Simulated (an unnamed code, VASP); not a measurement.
Two plane-wave programs on InP

```
CELL_PARAMETERS angstrom
4.04125 0.00000 0.00000
0.00000 5.71519 0.00000
0.00000 0.00000 4.18306
ATOMIC_POSITIONS crystal
In 0.00000 0.00326 0.00000
In 0.50000 0.50326 0.50000
P 0.00000 0.24674 0.50000
P 0.50000 0.74674 0.00000
```

Alike in both runs: task single point; functional LDA; k mesh 10 × 6 × 8; occupations gaussian, width 0.02 eV; no spin polarisation.

|  | VASP | unnamed code |
| --- | --- | --- |
| version | VASP 6.6.1 | unnamed code |
| potentials or method | VASP PAW LDA potentials, release 64 (In_d, P) | scalar-relativistic, plane waves, PAW |
| plane-wave cutoff (eV) | 500 | 420 |
| valence electrons in the cell | 36 | 36 |

|  | VASP | unnamed code | unnamed code less VASP |
| --- | --- | --- | --- |
| gap on the k mesh at the Fermi level (eV) | 0.61 | 0.59 | -0.027 |
| least direct gap on the mesh (eV) | 0.61 | 0.59 | -0.027 |
| pressure (GPa) | 1.7 | 1.7 | 0.00 |
| traceless stress, the component that is largest in VASP (GPa) | -1.78 | -1.78 | +0.003 |

LDA's correlation is that of Perdew and Zunger in VASP and of Perdew and Wang (1992) in the unnamed code.

How long it took:

- unnamed code: 12 s of wall time on 4 threads of an Intel Xeon Platinum 8259CL (Skylake/Cascade Lake), started by `dft run input.yaml --threads 4 --pin off --max-ram 8192MiB --backend cpu --events-out ev --progress --plain --runs-dir out`.

Each time is that of a single run on a host shared with other jobs, which can slow it. A time includes anything else that the run computed. The unnamed code was a development build.
